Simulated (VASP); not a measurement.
Write the native input for VASP 6.6.1 that does the following.

```yaml
Task: single point
Functional: PBE
Potentials_or_basis: VASP PAW PBE potentials, release 64 (Sn_d, Se)
Cutoff: 500 eV
k_mesh: 12 × 12 × 6
Occupations: gaussian, width 0.05 eV
Spin: no spin polarisation
Dipole_correction: no
Further_INCAR_settings: ALGO = Normal; EDIFF = 1e-06; NBANDS = 20
```

The structure of SnSe2 lies in POSCAR:

```
SnSe2
1.0
    3.8109987816      0.0000000000      0.0000000000
   -1.9054993908      3.3004217586      0.0000000000
    0.0000000000      0.0000000000      6.1370000000
Sn Se
1 2
Direct
    0.0000000000      0.0000000000      0.0000000000
    0.3428018202      0.6856036404      0.2500000000
    0.6761351535      0.3522703070      0.7500000000
```

This cell differs from its parent crystal: all Se atoms moved +0.062 Å, as atom 2 along Cartesian [0 1 0].

The input as run:

INCAR

```
PREC = Accurate ; ENCUT = 500
EDIFF = 1E-6 ; ISMEAR = 0
SIGMA = 0.05 ; LREAL = False
LASPH = True ; NELM = 120
ALGO = Normal ; ISIF = 2
LWAVE = False ; LCHARG = True
GGA = PE ; LELF = True
LVHAR = True ; NBANDS = 20
GGA_COMPAT = False
```

KPOINTS

```
Automatic mesh
0
Gamma
  12 12 6
```

Potentials or basis: VASP PAW PBE potentials, release 64 (Sn_d, Se).

Command:

```bash
$ cat potpaw_PBE.64/Sn_d/POTCAR potpaw_PBE.64/Se/POTCAR > POTCAR
$ mpirun -np 1 vasp_std > vasp.out
```

Results of the run:

- Pressure: 5.5 GPa
- Largest force: 0.793 eV/Å
- Band gap on the k mesh: 0.70 eV (least direct gap 1.09 eV)

Caveat: the cell differs from its parent crystal (all Se atoms moved +0.062 Å, as atom 2 along Cartesian [0 1 0]); the cell stands under pressure; semilocal functionals underestimate gaps, and a narrow one can read as zero; spin-orbit coupling is left out, which moves the levels of the heavy elements; this functional lacks dispersion, which binds layers or chains, so the pressure and a relaxed spacing across them are unreliable.

It took 3.8 min on 1 thread of Oxide Virtual Turin-like Processor, with other jobs on the host, peak memory 0.41 GiB.
